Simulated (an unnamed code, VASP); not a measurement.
MnSn3: VASP beside the unnamed code

```
CELL_PARAMETERS angstrom
0.00000 3.78686 3.78686
3.78686 0.00000 3.78686
3.78686 3.78686 0.00000
ATOMIC_POSITIONS crystal
Sn 0.25000 0.25000 0.25000
Sn 0.75000 0.75000 0.75000
Sn 0.50000 0.50000 0.50000
Mn 0.00000 0.00000 0.00000
```

Alike in both runs: task single point; functional PBE; k mesh 10 × 10 × 10; occupations gaussian, width 0.1 eV; no spin polarisation.

|  | VASP | unnamed code |
| --- | --- | --- |
| version | VASP 6.6.1 | unnamed code |
| potentials or method | VASP PAW PBE potentials, release 64 (Sn_d, Mn_pv) | scalar-relativistic, plane waves, PAW |
| plane-wave cutoff (eV) | 520 | 420 |
| valence electrons in the cell | 55 | 57 |

```csv
,VASP,unnamed code,unnamed code less VASP
gap on the k mesh at the Fermi level (eV),none,none,-
pressure (GPa),-9.1,-9.1,-0.02
```

A gap of «none» marks a metal or a gap that the smearing closes. VASP's potentials hold 55 valence electrons a cell and the unnamed code's 57, so a difference there can come from the potentials and not from the codes.

Run times:

|  | VASP | unnamed code |
| --- | --- | --- |
| wall time | not given | 24 s |
| run on | 1 core | 1 thread |
| processor | AMD EPYC 9R14 (Zen 4) | Intel Xeon at 2.5 GHz (Skylake/Cascade Lake) |
| launch command | `mpirun -np 1 vasp_std > vasp.out` | `dft run input.yaml --threads 1 --pin off --max-ram 2560MiB --backend cpu --events-out ev --progress --plain --runs-dir out` |

Each time is that of a single run on a host shared with other jobs, which can slow it. A time includes anything else that the run computed. The unnamed code was a development build.
